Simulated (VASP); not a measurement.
# Li16SO7 in VASP: single point with PBEsol

Aim: the single point of Li16SO7 with PBEsol.

Everything below comes from runs of VASP 6.6.1. Logs are shortened: lines on timing, memory, paths and dates and some standing lists are left out, and cuts for length are marked.

## (1) The cell of the first run

The typed cell holds 96 atoms: a = 9.461 Å, b = 9.461 Å, c = 9.461 Å, α = 90.00°, β = 90.00°, γ = 90.00°.

## (2) Single point, PBEsol

File INCAR:

```
  PREC = Accurate
  ENCUT = 750
  EDIFF = 1E-6
  ISMEAR = -1
  SIGMA = 0.05
  LREAL = Auto
  LASPH = T
  NELM = 120
  ALGO = Normal
  ISIF = 2
  LWAVE = F
  LCHARG = T
  GGA = PS
  LELF = T
  LVHAR = T
  ISYM = 0
  NBANDS = 246
  GGA_COMPAT = F
```

File KPOINTS:

```
Automatic mesh
0
Gamma
  1 1 1
  0.25 0.25 0.25
```

File POSCAR:

```
Li16SO7
1.0
    9.4608835619      0.0000000000      0.0000000000
    0.0000000000      9.4608835619      0.0000000000
    0.0000000000      0.0000000000      9.4608835619
Li O S
64 28 4
Direct
    0.3761990000      0.1248580000      0.1253940000
    0.3730110000      0.1248850000      0.6255380000
    0.4016930000      0.6247560000      0.1254030000
    0.3761660000      0.6247310000      0.6254940000
    0.8732870000      0.1250050000      0.1254950000
    0.8762850000      0.1249710000      0.6255960000
    0.8476580000      0.6248820000      0.1255560000
    0.8732590000      0.6248690000      0.6256470000
    0.1247310000      0.3478030000      0.1255430000
    0.1246910000      0.3734120000      0.6256390000
    0.1245930000      0.9018360000      0.1254190000
    0.1246140000      0.8763130000      0.6255140000
    0.6248290000      0.3734470000      0.1254940000
    0.6247800000      0.3764390000      0.6255930000
    0.6246840000      0.8763540000      0.1254140000
    0.6247330000      0.8731610000      0.6255530000
    0.1245920000      0.1248710000      0.3770010000
    0.1246820000      0.1250040000      0.8741010000
    0.1245900000      0.6247660000      0.4025140000
    0.1247520000      0.6248840000      0.8484800000
    0.6247180000      0.1248900000      0.3738330000
    0.6247850000      0.1249570000      0.8770930000
    0.6246780000      0.6247430000      0.3769990000
    0.6248370000      0.6248360000      0.8740960000
    0.1249040000      0.1249380000      0.1257180000
    0.1249620000      0.1249820000      0.6256470000
    0.1249200000      0.6251600000      0.1257490000
    0.1248630000      0.6250590000      0.6256000000
    0.6248250000      0.1250170000      0.1258240000
    0.6247740000      0.1249680000      0.6256030000
    0.6247730000      0.6251080000      0.1257140000
    0.6248020000      0.6251900000      0.6256420000
    0.3913070000      0.3580750000      0.3921200000
    0.3776930000      0.3720700000      0.8727190000
    0.3774850000      0.8776640000      0.3782980000
    0.3913290000      0.8914520000      0.8586900000
    0.8718910000      0.3720560000      0.3785200000
    0.8581600000      0.3582710000      0.8589810000
    0.8578880000      0.8914590000      0.3921660000
    0.8719130000      0.8778210000      0.8727520000
    0.3901730000      0.3597280000      0.1139060000
    0.3752060000      0.3747300000      0.6279330000
    0.3900390000      0.8902500000      0.1374860000
    0.3751100000      0.8752990000      0.6232040000
    0.8596730000      0.3598740000      0.1377120000
    0.8745830000      0.3748200000      0.6234340000
    0.8595100000      0.8903910000      0.1139290000
    0.8745580000      0.8754320000      0.6279520000
    0.3750900000      0.1225990000      0.3759310000
    0.3751970000      0.1272790000      0.8753760000
    0.3900310000      0.6368760000      0.3908700000
    0.3901910000      0.6133040000      0.8603330000
    0.8745400000      0.1272830000      0.3760200000
    0.8745850000      0.1227610000      0.8754080000
    0.8595190000      0.6132810000      0.3909990000
    0.8596820000      0.6370650000      0.8604910000
    0.1130680000      0.3597400000      0.3909880000
    0.1368810000      0.3598790000      0.8604920000
    0.1366390000      0.8902640000      0.3908880000
    0.1130840000      0.8903870000      0.8603400000
    0.6270960000      0.3747450000      0.3760250000
    0.6226060000      0.3747960000      0.8754090000
    0.6223880000      0.8752970000      0.3759370000
    0.6271110000      0.8754180000      0.8753890000
    0.9955910000      0.0082800000      0.9964130000
    0.9992450000      0.0050310000      0.5056840000
    0.9955810000      0.4957680000      0.5089250000
    0.5048550000      0.0050300000      0.0000740000
    0.4996200000      0.9998050000      0.5004460000
    0.5081090000      0.4957720000      0.9964010000
    0.5048430000      0.4994340000      0.5056670000
    0.2540380000      0.2416760000      0.9963970000
    0.2502590000      0.2448400000      0.5056590000
    0.2539280000      0.7541130000      0.5088270000
    0.7447650000      0.2449370000      0.0001780000
    0.7498570000      0.2500490000      0.5005630000
    0.7415020000      0.7542160000      0.9964060000
    0.7446550000      0.7504460000      0.5056720000
    0.2539280000      0.0081890000      0.2547540000
    0.2502670000      0.0050130000      0.7454760000
    0.2540340000      0.4957550000      0.7423150000
    0.7446570000      0.0050260000      0.2510930000
    0.7498750000      0.9999210000      0.7507010000
    0.7414920000      0.4957640000      0.2548590000
    0.7447610000      0.4995330000      0.7455810000
    0.9955740000      0.2416780000      0.2548610000
    0.9993590000      0.2449320000      0.7455870000
    0.9955800000      0.7542090000      0.7423220000
    0.5048420000      0.2448490000      0.2510790000
    0.4997410000      0.2500470000      0.7506850000
    0.5079980000      0.7541190000      0.2547540000
    0.5048450000      0.7504430000      0.7454780000
    0.9917110000      0.4918870000      0.9925370000
    0.2579240000      0.7581060000      0.9924010000
    0.2579060000      0.4917750000      0.2587220000
    0.9915740000      0.7581090000      0.2587510000
```

Potentials or basis: VASP PAW PBE potentials, release 64 (Li_sv, O, S).

Command:

```bash
cat potpaw_PBE.64/Li_sv/POTCAR potpaw_PBE.64/O/POTCAR potpaw_PBE.64/S/POTCAR > POTCAR
mpirun -np 1 vasp_std > vasp.out
```

OUTCAR:

```text
PREC = Accurate
   ENCUT = 750
   EDIFF = 1E-6
   ISMEAR = -1
   LREAL = Auto
   LASPH = T
   NELM = 120
   ISIF = 2
   GGA = PS
   ISYM = 0

 ion  position               nearest neighbor table
   1  0.376  0.125  0.125-  72 2.01  79 2.01  68 2.04  89 2.05  43 2.23  41 2.23  29 2.35  50 2.37
                            49 2.37  25 2.38
   2  0.373  0.125  0.626-  80 1.98  73 1.98  69 2.06  90 2.06  26 2.35  44 2.36  49 2.36  50 2.36
                            42 2.36  30 2.38
   3  0.402  0.625  0.125-  70 2.00  91 2.00  31 2.11  95 2.24  94 2.24  41 2.51  52 2.51  51 2.52
                            43 2.52
   4  0.376  0.625  0.625-  81 2.01  74 2.01  71 2.04  92 2.05  51 2.23  52 2.23  32 2.35  42 2.37
                            44 2.37  28 2.38
   5  0.873  0.125  0.125-  65 2.01  86 2.01  75 2.04  82 2.04  47 2.23  45 2.23  29 2.35  54 2.37
                            53 2.37  25 2.38
   6  0.876  0.125  0.626-  66 1.98  87 1.98  76 2.06  83 2.06  26 2.35  48 2.36  53 2.36  54 2.36
                            46 2.36  30 2.38
   7  0.848  0.625  0.126-  84 2.00  77 2.00  31 2.11  93 2.24  96 2.24  45 2.51  56 2.51  55 2.52
                            47 2.52
   8  0.873  0.625  0.626-  67 2.01  88 2.01  85 2.04  78 2.04  55 2.23  56 2.23  32 2.35  46 2.37
                            48 2.37  28 2.38
   9  0.125  0.348  0.126-  72 2.00  86 2.00  25 2.11  93 2.24  95 2.24  58 2.51  45 2.51  41 2.52
[... 20 lines left out ...]
                            59 2.52
  20  0.125  0.625  0.848-  81 2.00  88 2.00  28 2.11  93 2.24  94 2.24  58 2.51  56 2.51  52 2.52
                            60 2.52
  21  0.625  0.125  0.374-  82 1.98  89 1.98  69 2.06  76 2.06  29 2.35  63 2.36  49 2.36  53 2.36
                            61 2.36  30 2.38
  22  0.625  0.125  0.877-  68 1.98  75 1.98  83 2.06  90 2.06  29 2.35  64 2.36  50 2.36  54 2.36
                            62 2.36  30 2.38
  23  0.625  0.625  0.377-  84 2.01  91 2.01  71 2.04  78 2.05  51 2.23  55 2.23  32 2.35  61 2.37
                            63 2.37  31 2.38
  24  0.625  0.625  0.874-  70 2.01  77 2.01  85 2.04  92 2.04  52 2.23  56 2.23  32 2.35  62 2.37
                            64 2.37  31 2.38
  25  0.125  0.125  0.126-  79 2.05  72 2.05  86 2.05  65 2.05   9 2.11  11 2.11  17 2.38   1 2.38
                            18 2.38   5 2.38
  26  0.125  0.125  0.626-  80 1.99  73 1.99  87 2.00  66 2.00   2 2.35  10 2.35  18 2.35  17 2.35
                            12 2.35   6 2.35
  27  0.125  0.625  0.126-  96 2.18  94 2.18  95 2.18  93 2.18
  28  0.125  0.625  0.626-  74 2.05  88 2.05  81 2.05  67 2.05  20 2.11  19 2.11  12 2.38   4 2.38
                             8 2.38  10 2.38
  29  0.625  0.125  0.126-  89 1.99  82 1.99  75 2.00  68 2.00  21 2.35  13 2.35   5 2.35   1 2.35
                            15 2.35  22 2.35
  30  0.625  0.125  0.626-  90 2.05  76 2.05  83 2.05  69 2.05  14 2.38  22 2.38   6 2.38   2 2.38
                            21 2.38  16 2.38
  31  0.625  0.625  0.126-  91 2.05  77 2.05  84 2.05  70 2.05   7 2.11   3 2.11  15 2.38  23 2.38
                            24 2.38  13 2.38
  32  0.625  0.625  0.626-  92 1.99  78 1.99  85 2.00  71 2.00  16 2.35  24 2.35   8 2.35   4 2.35
                            23 2.35  14 2.35
  33  0.391  0.358  0.392-  89 2.02  73 2.02  71 2.02  95 2.19  49 2.24  61 2.24  42 2.24
  34  0.378  0.372  0.873-  90 2.00  72 2.06  81 2.06  70 2.06  58 2.28  41 2.29  52 2.29  42 2.32
                            50 2.32  62 2.32
  35  0.377  0.878  0.378-  69 2.00  91 2.06  79 2.06  74 2.06  51 2.28  43 2.28  59 2.28  63 2.32
                            44 2.32  49 2.32
  36  0.391  0.891  0.859-  92 2.02  80 2.02  68 2.02  94 2.19  44 2.24  64 2.24  50 2.24
  37  0.872  0.372  0.379-  76 2.00  86 2.06  84 2.06  67 2.06  45 2.28  57 2.29  55 2.29  53 2.32
[... 113 lines left out ...]
  95  0.258  0.492  0.259-  27 2.18  33 2.19  41 2.24  57 2.24  51 2.24   3 2.24  19 2.24   9 2.24

  96  0.992  0.758  0.259-  27 2.18  39 2.19  55 2.24  47 2.24  59 2.24  11 2.24  19 2.24   7 2.24

IMPORTANT INFORMATION: All symmetrisations will be switched off!
NOSYMM: (Re-)initialisation of all symmetry stuff for point group C_1.

----------------------------------------------------------------------------------------

[... 238 lines left out ...]
   ENCUT  =  750.0 eV  55.12 Ry    7.42 a.u.  21.13 21.13 21.13*2*pi/ulx,y,z
   NELM   =    120;   NELMIN=  2; NELMDL= -5     # of ELM steps
   EDIFF  = 0.1E-05   stopping-criterion for ELM
   LREAL  =      T    real-space projection
   EDIFFG = 0.1E-04   stopping-criterion for IOM
   NSW    =      0    number of steps for IOM
   IBRION =     -1    ionic relax: 0-MD 1-quasi-New 2-CG
   NFREE  =      0    steps in history (QN), initial steepest desc. (CG)
   ISIF   =      2    stress and relaxation
   ISYM   =      0    0-nonsym 1-usesym 2-fastsym
   POTIM  = 0.5000    time-step for ionic-motion
   TEBEG  =    0.0;   TEEND  =   0.0 temperature during run
   PSTRESS=    0.0 pullay stress
   NELECT =     384.0000    total number of electrons
   NUPDOWN=      -1.0000    fix difference up-down
   EMIN   =  10.00;   EMAX   =-10.00  energy-range for DOS
   EFERMI =   0.00;   METHOD = LEGACY
   ISMEAR =    -1;   SIGMA  =   0.05  broadening in eV -4-tet -1-fermi 0-gaus
   EFERMI_NEDOS =   21; number of points for ismear=-14 and -15
   IALGO  =     38    algorithm
   IMIX   =      4    mixing-type and parameters
     AMIX     =   0.40;   BMIX     =  1.00
     AMIX_MAG =   1.60;   BMIX_MAG =  1.00
  volume/ion in A,a.u.               =       8.82        59.53
  Fermi-wavevector in a.u.,A,eV,Ry     =   1.257728  2.376762 21.522795  1.581881
  Thomas-Fermi vector in A             =   2.391373
   LORBIT       =      0    0 simple, 1 ext, 2 COOP (PROOUT), +10 PAW based schemes
   GGA     = PS    functional components
   LHFCALC =     F    Hartree Fock is set to
   AEXX    =    0.0000 exact exchange contribution
   IVDW    =     0    specifies the selected vdW correction
   LEPSILON=     F    determine dielectric tensor
   LRPA    =     F    only Hartree local field effects (RPA)
 non-spin polarized calculation
  energy-cutoff  :      750.00
  volume of cell :      846.83
 maximum number of plane-waves:     39546
 NGX is ok and might be reduce to    90

 number of electron     383.9999955 magnetization

 Free energy of the ion-electron system (eV)
  ---------------------------------------------------
  ext. energy  EPLUGINS =         0.00000000
  ---------------------------------------------------
  free energy    TOTEN  =      -457.04578498 eV

  energy without entropy =     -457.04578498  energy(sigma->0) =     -457.04578498

 E-fermi :   3.0024     XC(G=0):  -9.8118

 val. band max:        1.7795721383   @ k =  -0.2500   0.2500   0.2500
 cond. band min:       6.4740198246   @ k =   0.2500   0.2500   0.2500
 fundamental gap:      4.6944476863
 Fermi energy:         3.0023925280

 k-point     1 :       0.2500    0.2500    0.2500
  band No.  band energies     occupation
      1     -41.4190      2.00000
      2     -41.4187      2.00000
      3     -41.4186      2.00000
      4     -41.2206      2.00000
      5     -41.2190      2.00000
      6     -41.2189      2.00000
[... 817 lines left out ...]
    203       7.7666      0.00000
    204       7.7669      0.00000
 [bands above 204 left out]

------------------------ aborting loop because EDIFF is reached ----------------------------------------

  FORCE on cell =-STRESS in cart. coord.  units (eV):
  Direction    XX          YY          ZZ          XY          YZ          ZX
  --------------------------------------------------------------------------------------
  -------------------------------------------------------------------------------------
  Total       -0.0835278     -0.0371894      0.0064152      0.0852604      0.0177017      0.0028380
  in kB       -0.1580326     -0.0703614      0.0121374      0.1613106      0.0334911      0.0053695
  external PRESSURE =      -0.0720855 kB  Pullay stress =       0.0000000 kB

 VOLUME and BASIS-vectors are now :
 -----------------------------------------------------------------------------
  energy-cutoff  :      750.00
  volume of cell :      846.83
      direct lattice vectors                 reciprocal lattice vectors
     9.460883562  0.000000000  0.000000000     0.105698373  0.000000000  0.000000000
     0.000000000  9.460883562  0.000000000     0.000000000  0.105698373  0.000000000
     0.000000000  0.000000000  9.460883562     0.000000000  0.000000000  0.105698373

 POSITION                                       TOTAL-FORCE (eV/Angst)
 -----------------------------------------------------------------------------------
      3.55917      1.18127      1.18634         0.009361      0.002053      0.005758
      3.52901      1.18152      5.91814         0.027944     -0.006110     -0.003605
      3.80037      5.91074      1.18642         0.010677      0.003567      0.002341
      3.55886      5.91051      5.91773         0.008317      0.005914      0.002438
      8.26207      1.18266      1.18729         0.011870     -0.004214     -0.002285
      8.29043      1.18234      5.91869         0.005764     -0.002080     -0.000466
[... 88 lines left out ...]
      2.44002      4.65263      2.44774        -0.001528      0.000976      0.002270
      9.38117      7.17238      2.44801         0.000496     -0.000975     -0.000353
 -----------------------------------------------------------------------------------
    total drift:                                0.008420     -0.110185     -0.193650

  FREE ENERGIE OF THE ION-ELECTRON SYSTEM (eV)
  ---------------------------------------------------
  free  energy   TOTEN  =      -457.0457849771 eV

  energy  without entropy=     -457.0457849769  energy(sigma->0) =     -457.04578498
```

It took 1.8 h on 1 thread of Intel Xeon 8259CL, shared host; peak memory 1.9 GiB.

What came out:

```
Free energy            : -457.0458 eV
Pressure               : 0.0 GPa
Largest force          : 0.033 eV/Å
Band gap on the k mesh : 4.69 eV
```

Forces in eV/Å, atoms in the order of the input:
```
Li   0.009  0.002  0.006
Li   0.028 -0.006 -0.004
Li   0.011  0.004  0.002
Li   0.008  0.006  0.002
Li   0.012 -0.004 -0.002
Li   0.006 -0.002  0.000
Li  -0.005  0.004  0.001
Li   0.012 -0.006 -0.007
Li   0.002 -0.004  0.004
Li  -0.005  0.015 -0.002
Li   0.007  0.015 -0.004
Li   0.003  0.010  0.005
Li  -0.007  0.012 -0.001
Li   0.001  0.005  0.001
Li  -0.001  0.010  0.006
Li  -0.009  0.027 -0.008
Li   0.005  0.003  0.012
Li   0.005  0.002  0.006
Li   0.008  0.007  0.015
Li   0.004  0.011 -0.018
Li   0.000  0.004  0.026
Li   0.000  0.004  0.006
Li  -0.004  0.003  0.012
Li   0.005  0.008  0.005
Li  -0.001 -0.003 -0.004
Li  -0.010 -0.001 -0.001
Li  -0.008 -0.016 -0.013
Li   0.000 -0.004 -0.002
Li  -0.001 -0.005 -0.015
Li  -0.005 -0.006 -0.002
Li  -0.006 -0.005 -0.004
Li  -0.001 -0.016 -0.004
Li   0.005 -0.005  0.006
Li  -0.001  0.010  0.004
Li   0.000  0.000 -0.004
Li   0.010  0.015 -0.009
Li   0.013  0.007  0.000
Li  -0.003 -0.002 -0.008
Li  -0.007  0.015  0.007
Li   0.017  0.002  0.001
Li  -0.001 -0.015 -0.021
Li   0.017 -0.005 -0.002
Li   0.001 -0.004 -0.005
Li   0.003 -0.001  0.004
Li  -0.015 -0.017 -0.008
Li  -0.007 -0.010  0.010
Li  -0.016  0.000 -0.016
Li  -0.001  0.017 -0.005
Li  -0.003 -0.001  0.003
Li   0.012 -0.010  0.008
Li  -0.004 -0.001 -0.009
Li  -0.005 -0.024 -0.006
Li   0.000 -0.014  0.004
Li  -0.010  0.002  0.002
Li  -0.017 -0.025 -0.015
Li  -0.015 -0.017 -0.010
Li  -0.024 -0.018 -0.009
Li  -0.023 -0.013 -0.009
Li   0.004 -0.004 -0.011
Li  -0.018 -0.012 -0.002
Li  -0.013  0.001  0.008
Li  -0.001 -0.006 -0.005
Li  -0.002 -0.012 -0.001
Li  -0.004  0.009  0.002
O    0.002  0.002  0.009
O    0.000  0.001  0.000
O    0.007  0.006  0.006
O    0.001 -0.004  0.003
O   -0.003  0.001  0.010
O    0.002  0.004  0.010
O    0.001  0.002  0.002
O   -0.001  0.009  0.007
O   -0.002  0.002 -0.002
O    0.002  0.001  0.003
O    0.005  0.009  0.004
O    0.000  0.000 -0.002
O    0.007  0.001  0.006
O    0.001 -0.004 -0.003
O    0.007  0.004  0.001
O   -0.002 -0.001 -0.002
O   -0.005  0.007  0.011
O    0.004 -0.005 -0.001
O    0.003  0.003 -0.005
O    0.006  0.006 -0.002
O   -0.001  0.007  0.000
O    0.005  0.007 -0.001
O    0.004  0.001  0.000
O    0.008 -0.002  0.011
O   -0.006  0.003  0.003
O    0.003  0.000 -0.004
O    0.003  0.008  0.003
O   -0.002  0.000  0.001
S   -0.002 -0.001  0.000
S   -0.002  0.000  0.003
S   -0.002  0.001  0.002
S    0.000 -0.001  0.000
```

Caveat: the PAW data sets were made with another functional, which shifts forces and pressure a little; a shifted mesh leaves out Γ, where band edges can lie.
